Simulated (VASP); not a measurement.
# Si15GeC15 (a cell with a defect): single point with PBE

System: Si15GeC15 (a cell with a defect).

```xyz
31
Lattice="6.1879 0.0000 0.0000 -3.0940 5.3589 0.0000 0.0000 0.0000 10.1288" Properties=species:S:1:pos:R:3 pbc="T T T"
Si    1.5594    0.8791    9.5173
Si   -0.0170   -0.0159    6.9659
Si    0.0249    0.0087    1.8785
Si    0.0091    3.5661    9.5128
Si   -1.5759    4.4768    4.4031
Si   -1.5531    2.6607    6.9832
Si   -1.5329    2.7016    1.8865
Si    4.6542    0.8899    9.4953
Si    3.1336    1.7705    4.3816
Si    3.1215   -0.0082    6.9788
Si    3.0694    0.0047    1.8745
Si    3.1135    3.5743    9.5067
Si    1.5514    4.7318    4.3239
Si    1.5471    2.6459    7.1841
Si    1.5604    2.6845    1.8629
Ge    0.0982    1.8422    4.4467
C     1.5575    0.8453    7.5757
C     0.0191    1.8041    2.4906
C     0.0029    0.0037   -0.0023
C    -0.0026    3.5542    7.5765
C    -1.5535    4.4778    2.5294
C    -1.5812    2.7398    5.1069
C    -1.5422    2.6777   -0.0051
C     4.6553    0.8805    7.5952
C     3.0947    1.8071    2.5216
C     3.0718   -0.0122    5.0792
C     3.1053   -0.0033   -0.0053
C     3.1093    3.5675    7.5842
C     1.5402    4.4717    2.5133
C     3.0952    5.3340    5.0873
C     1.5608    2.6818   -0.0151
```

```json
{"Program": "VASP 6.6.1", "Task": "single point", "Functional": "PBE", "Potentials or basis": "VASP PAW PBE potentials, release 64 (Si, Ge_d, C)", "Cutoff": "520 eV", "k mesh": "1 × 1 × 1, shifted", "Occupations": "fermi-dirac, width 0.01 eV", "Spin": "no spin polarisation"}
```

The largest force is 0.495 eV/Å.

Forces on the atoms (eV/Å):
```
Si  -0.103  0.053 -0.137
Si   0.131  0.066  0.219
Si  -0.136 -0.027 -0.077
Si  -0.115  0.057 -0.019
Si   0.380 -0.199  0.014
Si   0.094 -0.057 -0.113
Si  -0.068  0.103 -0.042
Si  -0.098  0.056  0.001
Si   0.353 -0.152  0.182
Si   0.036 -0.084 -0.098
Si   0.019 -0.010  0.069
Si  -0.140  0.076  0.111
Si  -0.316 -0.351 -0.150
Si   0.139  0.006 -0.009
Si  -0.121  0.108 -0.018
Ge  -0.074  0.383 -0.019
C   -0.143  0.035  0.087
C    0.127  0.019 -0.095
C    0.086 -0.112 -0.051
C   -0.111  0.256  0.023
C    0.120 -0.071  0.002
C   -0.290 -0.232 -0.230
C    0.108 -0.080  0.054
C   -0.159  0.077  0.009
C   -0.034 -0.137  0.113
C   -0.122  0.421 -0.033
C    0.060  0.013 -0.008
C   -0.189 -0.049 -0.058
C    0.182  0.090  0.013
C    0.298 -0.182  0.244
C    0.085 -0.074  0.015
```

Levels at points of the mesh, in eV from the Fermi level:
```tsv
k point	band 63	band 64	band 65	band 66	band 67	band 68	band 69	band 70
(0.25, 0.25, 0.25)	-0.88	-0.73	-0.53	-0.33	1.39	2.57	2.68	4.22
```

Wall time 6.7 min on 1 thread of Intel Xeon 8481C (shared host), peak memory 0.47 GiB.

Caveat: the k points lie up to 0.59 Å⁻¹ apart; the cell carries a net charge on a neutralising background, which shifts energy and pressure; the cell is charged against a uniform background, so pressure and absolute levels hang on convention.
